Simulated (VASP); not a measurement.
# HfN (Fm-3m) in VASP: notebook, part 2 of 3

VASP 6.6.1.

**3. Single point, r2SCAN (11.24 Å³/atom)**

This run uses another cell than the first one, of 11.24 Å³/atom.

POSCAR reads:

```
HfN
1.0
    0.0000000000      2.2398775295      2.2398775295
    2.2398775295      0.0000000000      2.2398775295
    2.2398775295      2.2398775295      0.0000000000
Hf N
1 1
Direct
    0.0000000000      0.0000000000      0.0000000000
    0.5000000000      0.5000000000      0.5000000000
```

INCAR.step1 reads:

```
  PREC = Accurate
  ENCUT = 520
  ISMEAR = 0
  SIGMA = 0.1
  LREAL = False
  LASPH = True
  NELM = 60
  NBANDS = 14
  GGA = PE
  ALGO = Normal
  EDIFF = 1E-4
  LWAVE = True
  LCHARG = False
```

INCAR.step2 reads:

```
  PREC = Accurate
  ENCUT = 520
  EDIFF = 1E-7
  ISMEAR = 0
  SIGMA = 0.1
  LREAL = False
  LASPH = True
  NELM = 60
  ALGO = Normal
  ISIF = 2
  LWAVE = False
  LCHARG = False
  METAGGA = R2SCAN
  LMIXTAU = True
  NBANDS = 14
  ISTART = 1
```

KPOINTS reads:

```
regular mesh
0
Gamma
  16 16 16
```

Potentials or basis: VASP PAW PBE potentials, release 64 (Hf_pv, N).

The run is started by

```console
cat potpaw_PBE.64/Hf_pv/POTCAR potpaw_PBE.64/N/POTCAR > POTCAR
cp INCAR.step1 INCAR
mpirun -np 1 vasp_std > vasp.out
cp INCAR.step2 INCAR
mpirun -np 1 vasp_std > vasp.out
```

OUTCAR:

```text
PREC = Accurate
   ENCUT = 520
   EDIFF = 1E-7
   ISMEAR = 0
   LREAL = False
   LASPH = True
   NELM = 60
   ISIF = 2
   METAGGA = R2SCAN
   ISTART = 1

 ion  position               nearest neighbor table
   1  0.000  0.000  0.000-   2 2.24   2 2.24   2 2.24   2 2.24   2 2.24   2 2.24
   2  0.500  0.500  0.500-   1 2.24   1 2.24   1 2.24   1 2.24   1 2.24   1 2.24

  LATTYP: Found a face centered cubic cell.
 ALAT       =     4.4797550590

  Lattice vectors:

 A1 = (   0.0000000000,   2.2398775295,   2.2398775295)
 A2 = (   2.2398775295,   0.0000000000,   2.2398775295)
 A3 = (   2.2398775295,   2.2398775295,   0.0000000000)

Analysis of symmetry for initial positions (statically):
=====================================================================
 Subroutine PRICEL returns:
 Original cell was already a primitive cell.

 Routine SETGRP: Setting up the symmetry group for a
 face centered cubic supercell.

 Subroutine GETGRP returns: Found 48 space group operations
 (whereof 48 operations were pure point group operations)
 out of a pool of 48 trial point group operations.

The static configuration has the point symmetry O_h .

Analysis of symmetry for dynamics (positions and initial velocities):
=====================================================================
 Subroutine PRICEL returns:
 Original cell was already a primitive cell.

 Routine SETGRP: Setting up the symmetry group for a
 face centered cubic supercell.

 Subroutine GETGRP returns: Found 48 space group operations
 (whereof 48 operations were pure point group operations)
 out of a pool of 48 trial point group operations.

The dynamic configuration has the point symmetry O_h .

 Subroutine INISYM returns: Found 48 space group operations
 (whereof 48 operations are pure point group operations),
 and found     1 'primitive' translations

----------------------------------------------------------------------------------------

                                     Primitive cell

  volume of cell :      22.4752

  direct lattice vectors                    reciprocal lattice vectors
[... 119 lines left out ...]
 Gauss-broadening in eV      SIGMA  =   0.10
  energy-cutoff  :      520.00
  volume of cell :       22.48
 maximum number of plane-waves:       620
   NGX = 11   NGY = 11   NGZ = 11

 number of electron      15.0000001 magnetization

 Free energy of the ion-electron system (eV)
  ---------------------------------------------------
  ext. energy  EPLUGINS =         0.00000000
  ---------------------------------------------------
  free energy    TOTEN  =       -58.22877673 eV

  energy without entropy =      -58.22596397  energy(sigma->0) =      -58.22737035

 E-fermi :   8.7604     XC(G=0): -13.7128

 val. band max:        8.7578074702   @ k =  -0.1250   0.0625   0.0000
 cond. band min:       8.7757279016   @ k =   0.3750   0.1250   0.0000
 fundamental gap:      0.0179204314
 Fermi energy:         8.7603806873

 k-point     1 :       0.0000    0.0000    0.0000
  band No.  band energies     occupation
      1     -23.6730      2.00000
      2     -23.6730      2.00000
      3     -23.6730      2.00000
      4     -10.0953      2.00000
      5       5.3003      2.00000
      6       5.3003      2.00000
      7       5.3003      2.00000
      8       8.4080      2.00000
      9       8.4080      2.00000
     10       8.4080      2.00000
     11      10.8325      0.00000
     12      10.8325      0.00000
     13      11.0788      0.00000
     14      18.8739      0.00000
[... 377 lines left out ...]
      1     -23.7807      2.00000
      2     -23.6990      2.00000
      3     -23.6743      2.00000
      4      -9.8461      2.00000
      5       4.2732      2.00000
      6       4.6097      2.00000
      7       4.9545      2.00000
      8       8.5616      1.99506
      9       8.5915      1.98310
     10       9.0548      0.00003
     11      11.0665      0.00000
     12      11.9244      0.00000
     13      12.0070      0.00000
     14      19.7080      0.00000

 [... further k-points ...]

------------------------ aborting loop because EDIFF is reached ----------------------------------------

  FORCE on cell =-STRESS in cart. coord.  units (eV):
  Direction    XX          YY          ZZ          XY          YZ          ZX
  --------------------------------------------------------------------------------------
  -------------------------------------------------------------------------------------
  Total        0.8961650      0.8961650      0.8961650      0.0000000     -0.0000000      0.0000000
  in kB       63.8845356     63.8845356     63.8845356      0.0000000     -0.0000000      0.0000000
  external PRESSURE =      63.8845356 kB  Pullay stress =       0.0000000 kB

 VOLUME and BASIS-vectors are now :
 -----------------------------------------------------------------------------
  energy-cutoff  :      520.00
  volume of cell :       22.48
      direct lattice vectors                 reciprocal lattice vectors
     0.000000000  2.239877530  2.239877530    -0.223226490  0.223226490  0.223226490
     2.239877530  0.000000000  2.239877530     0.223226490 -0.223226490  0.223226490
     2.239877530  2.239877530  0.000000000     0.223226490  0.223226490 -0.223226490

 POSITION                                       TOTAL-FORCE (eV/Angst)
 -----------------------------------------------------------------------------------
      0.00000      0.00000      0.00000         0.000000      0.000000      0.000000
      2.23988      2.23988      2.23988        -0.000000     -0.000000     -0.000000
 -----------------------------------------------------------------------------------
    total drift:                                0.000000     -0.000000     -0.000000

  FREE ENERGIE OF THE ION-ELECTRON SYSTEM (eV)
  ---------------------------------------------------
  free  energy   TOTEN  =       -58.2287767251 eV

  energy  without entropy=      -58.2259639680  energy(sigma->0) =      -58.22737035
```

Wall time 2.1 min (1 thread of Intel Xeon 8481C, shared host); peak memory 0.18 GiB.

Results:

```yaml
Free_energy: -58.2288 eV
Pressure: 6.4 GPa
Band_gap_on_the_k_mesh: zero (an odd number of electrons rules out a gap without spin polarisation)
```

Levels at points of the mesh, in eV from the Fermi level:
| k point | band 5 | band 6 | band 7 | band 8 | band 9 | band 10 | band 11 | band 12 |
| --- | --- | --- | --- | --- | --- | --- | --- | --- |
| (0.00, 0.00, 0.00) | -3.46 | -3.46 | -3.46 | -0.35 | -0.35 | -0.35 | 2.07 | 2.07 |
| (0.50, 0.00, 0.00) | -9.50 | -6.79 | -6.79 | 3.51 | 3.91 | 3.91 | 4.75 | 9.40 |
| (0.50, 0.50, 0.00) | -5.93 | -4.15 | -4.15 | -4.01 | 4.27 | 5.76 | 5.76 | 6.12 |

Caveat: the cell stands under pressure; the PAW data sets were made with another functional, which shifts forces and pressure a little; spin-orbit coupling is left out, which moves the levels of the heavy elements; an odd number of electrons without spin polarisation forces a metal; a magnetic or distorted state may lie lower.

**4. Single point, r2SCAN**

This run uses another cell than the first one, of 11.48 Å³/atom.

POSCAR reads:

```
HfN
1.0
    0.0000000000      2.2560000000      2.2560000000
    2.2560000000      0.0000000000      2.2560000000
    2.2560000000      2.2560000000      0.0000000000
Hf N
1 1
Direct
    0.0000000000      0.0000000000      0.0000000000
    0.5000000000      0.5000000000      0.5000000000
```

INCAR.step1 reads:

```
SYSTEM = HfN
  PREC = Accurate
  ENCUT = 520
  ISMEAR = 0
  SIGMA = 0.1
  LREAL = .FALSE.
  LASPH = .TRUE.
  NELM = 100
  NBANDS = 14
  GGA = PE
  ALGO = Normal
  EDIFF = 1E-4
  LWAVE = .TRUE.
  LCHARG = .FALSE.
```

INCAR.step2 reads:

```
SYSTEM = HfN
  PREC = Accurate
  ENCUT = 520
  EDIFF = 1E-7
  ISMEAR = 0
  SIGMA = 0.1
  LREAL = .FALSE.
  LASPH = .TRUE.
  NELM = 100
  ALGO = Normal
  ISIF = 2
  LWAVE = .FALSE.
  LCHARG = .FALSE.
  METAGGA = R2SCAN
  LMIXTAU = .TRUE.
  NBANDS = 14
  ISTART = 1
```

KPOINTS reads:

```
regular mesh
0
G
  16 16 16
  0 0 0
```

Potentials or basis: VASP PAW PBE potentials, release 64 (Hf_pv, N).

The run is started by

```console
cat potpaw_PBE.64/Hf_pv/POTCAR potpaw_PBE.64/N/POTCAR > POTCAR
cp INCAR.step1 INCAR
mpirun -np 1 vasp_std > vasp.out
cp INCAR.step2 INCAR
mpirun -np 1 vasp_std > vasp.out
```

OUTCAR:

```text
SYSTEM = HfN
   PREC = Accurate
   ENCUT = 520
   EDIFF = 1E-7
   ISMEAR = 0
   LREAL = .FALSE.
   LASPH = .TRUE.
   NELM = 100
   ISIF = 2
   METAGGA = R2SCAN
   ISTART = 1

 ion  position               nearest neighbor table
   1  0.000  0.000  0.000-   2 2.26   2 2.26   2 2.26   2 2.26   2 2.26   2 2.26
   2  0.500  0.500  0.500-   1 2.26   1 2.26   1 2.26   1 2.26   1 2.26   1 2.26

  LATTYP: Found a face centered cubic cell.
 ALAT       =     4.5120000000

  Lattice vectors:

 A1 = (   0.0000000000,   2.2560000000,   2.2560000000)
 A2 = (   2.2560000000,   0.0000000000,   2.2560000000)
 A3 = (   2.2560000000,   2.2560000000,   0.0000000000)

Analysis of symmetry for initial positions (statically):
=====================================================================
 Subroutine PRICEL returns:
 Original cell was already a primitive cell.

 Routine SETGRP: Setting up the symmetry group for a
 face centered cubic supercell.

 Subroutine GETGRP returns: Found 48 space group operations
 (whereof 48 operations were pure point group operations)
 out of a pool of 48 trial point group operations.

The static configuration has the point symmetry O_h .

[... 176 lines left out ...]
      8       8.2264      2.00000
      9       8.2264      2.00000
     10       8.2264      2.00000
     11      10.5869      0.00000
     12      10.5869      0.00000
     13      10.6679      0.00000
     14      18.6246      0.00000
[... 377 lines left out ...]
      1     -24.0524      2.00000
      2     -23.9779      2.00000
      3     -23.9552      2.00000
      4      -9.9211      2.00000
      5       4.1207      2.00000
      6       4.4657      2.00000
      7       4.7973      2.00000
      8       8.3752      1.99320
      9       8.4056      1.97722
     10       8.8532      0.00005
     11      10.7708      0.00000
     12      11.6350      0.00000
     13      11.6456      0.00000
     14      19.4358      0.00000

 [... further k-points ...]

------------------------ aborting loop because EDIFF is reached ----------------------------------------

  FORCE on cell =-STRESS in cart. coord.  units (eV):
  Direction    XX          YY          ZZ          XY          YZ          ZX
  --------------------------------------------------------------------------------------
  -------------------------------------------------------------------------------------
  Total       -0.0210569     -0.0210569     -0.0210569     -0.0000000      0.0000000      0.0000000
  in kB       -1.4691203     -1.4691203     -1.4691203     -0.0000000      0.0000000      0.0000000
  external PRESSURE =      -1.4691203 kB  Pullay stress =       0.0000000 kB

 VOLUME and BASIS-vectors are now :
 -----------------------------------------------------------------------------
  energy-cutoff  :      520.00
  volume of cell :       22.96
      direct lattice vectors                 reciprocal lattice vectors
     0.000000000  2.256000000  2.256000000    -0.221631206  0.221631206  0.221631206
     2.256000000  0.000000000  2.256000000     0.221631206 -0.221631206  0.221631206
     2.256000000  2.256000000  0.000000000     0.221631206  0.221631206 -0.221631206

 POSITION                                       TOTAL-FORCE (eV/Angst)
 -----------------------------------------------------------------------------------
      0.00000      0.00000      0.00000         0.000000     -0.000000      0.000000
      2.25600      2.25600      2.25600        -0.000000      0.000000     -0.000000
 -----------------------------------------------------------------------------------
    total drift:                                0.000000     -0.000000     -0.000000

  FREE ENERGIE OF THE ION-ELECTRON SYSTEM (eV)
  ---------------------------------------------------
  free  energy   TOTEN  =       -58.2387509789 eV

  energy  without entropy=      -58.2359068314  energy(sigma->0) =      -58.23732891
```

OUTCAR.step1:

```text
SYSTEM = HfN
   PREC = Accurate
   ENCUT = 520
   ISMEAR = 0
   LREAL = .FALSE.
   LASPH = .TRUE.
[... 629 lines left out ...]
      0.00000      0.00000      0.00000         0.000000      0.000000      0.000000
      2.25600      2.25600      2.25600        -0.000000     -0.000000     -0.000000
 -----------------------------------------------------------------------------------
    total drift:                                0.000000     -0.000000     -0.000000

  FREE ENERGIE OF THE ION-ELECTRON SYSTEM (eV)
  ---------------------------------------------------
  free  energy   TOTEN  =       -21.7554789839 eV

  energy  without entropy=      -21.7525540756  energy(sigma->0) =      -21.75401653
```

OSZICAR.step1:

```text
N       E                     dE             d eps       ncg     rms          rms(c)
DAV:   1     0.382079461943E+02    0.38208E+02   -0.78246E+03  4068   0.101E+03
DAV:   2    -0.228115466995E+02   -0.61019E+02   -0.57336E+02  5388   0.237E+02
DAV:   3    -0.247499961680E+02   -0.19384E+01   -0.19315E+01  4700   0.346E+01
DAV:   4    -0.247569284994E+02   -0.69323E-02   -0.69312E-02  4834   0.242E+00
DAV:   5    -0.247569717895E+02   -0.43290E-04   -0.43289E-04  4696   0.162E-01    0.494E+01
DAV:   6    -0.218573853595E+02    0.28996E+01   -0.81993E+00  4486   0.221E+01    0.420E+01
DAV:   7    -0.217824534367E+02    0.74932E-01   -0.45344E-01  5128   0.600E+00    0.267E+01
DAV:   8    -0.217611010248E+02    0.21352E-01   -0.10455E-01  4696   0.280E+00    0.599E+00
DAV:   9    -0.217556018752E+02    0.54991E-02   -0.15494E-02  4576   0.100E+00    0.197E+00
DAV:  10    -0.217555102399E+02    0.91635E-04   -0.10832E-03  5426   0.318E-01    0.438E-01
DAV:  11    -0.217554789839E+02    0.31256E-04   -0.68878E-05  2798   0.849E-02
   1 F= -.21755479E+02 E0= -.21754017E+02  d E =-.292491E-02
```

Wall time 1.9 min (1 thread of Intel Xeon 8481C, shared host); peak memory 0.18 GiB.

What came out:

```yaml
Free_energy: -58.2388 eV
Pressure: -0.1 GPa
Band_gap_on_the_k_mesh: zero (an odd number of electrons rules out a gap without spin polarisation)
```

Levels at points of the mesh, in eV from the Fermi level:
| k point | band 6 | band 7 | band 8 | band 9 | band 10 | band 11 |
| --- | --- | --- | --- | --- | --- | --- |
| (0.00, 0.00, 0.00) | -3.43 | -3.43 | -0.34 | -0.34 | -0.34 | 2.02 |
| (0.50, 0.00, 0.00) | -6.67 | -6.67 | 3.41 | 3.80 | 3.80 | 4.63 |
| (0.50, 0.50, 0.00) | -4.14 | -4.14 | -3.91 | 4.16 | 5.59 | 5.59 |

Caveat: the PAW data sets were made with another functional, which shifts forces and pressure a little; spin-orbit coupling is left out, which moves the levels of the heavy elements; an odd number of electrons without spin polarisation forces a metal; a magnetic or distorted state may lie lower.

(Continued in part 3 of 3.)

The gap in the log of VASP goes by the Fermi energy; the results here count the filled bands.